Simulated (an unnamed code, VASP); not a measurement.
**Two plane-wave programs on In2Te2O**

```xyz
5
Lattice="-2.1500 5.2500 2.7250 2.1500 -5.2500 2.7250 2.1500 5.2500 -2.7250" Properties=species:S:1:pos:R:3 pbc="T T T"
In    0.0000    7.0035    0.0000
In    0.0000    3.4965    0.0000
Te    0.0000    1.6275    1.3625
Te    2.1500    3.6225   -1.3625
O     0.0000    5.2500    1.3625
```

Alike in both runs: task relaxation of cell and atoms; functional PBE; k mesh 4 × 4 × 4; occupations gaussian, width 0.15 eV; no spin polarisation.

|  | VASP | unnamed code |
| --- | --- | --- |
| version | VASP 6.6.1 | unnamed code |
| potentials or method | VASP PAW PBE potentials, release 64 (In_d, Te, O), cutoff 600 eV | scalar-relativistic, plane waves, PAW |
| valence electrons in the cell | 44 | 64 |

|  | VASP | unnamed code | unnamed code less VASP |
| --- | --- | --- | --- |
| gap on the k mesh at the Fermi level, each at its own relaxed structure (eV) | 1.13 | 1.15 | +0.021 |
| relaxed volume (Å³/atom) | 33.22 | 32.49 | -0.731 |
| relaxed cell length with the largest relative difference (Å) | 7.249 | 7.232 | -0.0173 |

VASP's potentials hold 44 valence electrons a cell and the unnamed code's 64, so a difference there can come from the potentials and not from the codes.

The k mesh is coarse, so the values compare programs but aren't converged. Neither program's run includes spin-orbit coupling. Noted on VASP's run: the volume moved by over 15 %.

How long it took:

- unnamed code: 244 s of wall time on 1 thread of an Intel Xeon at 2.5 GHz (Skylake/Cascade Lake), started by `dft run input.yaml --threads 1 --pin off --max-ram 2560MiB --backend cpu --events-out ev --progress --plain --runs-dir out`.

Each time is that of a single run on a shared host, so it is rough. The unnamed code's time covers its whole relaxation, of 9 steps. The unnamed code was a development build. These times show the scale of the cost.
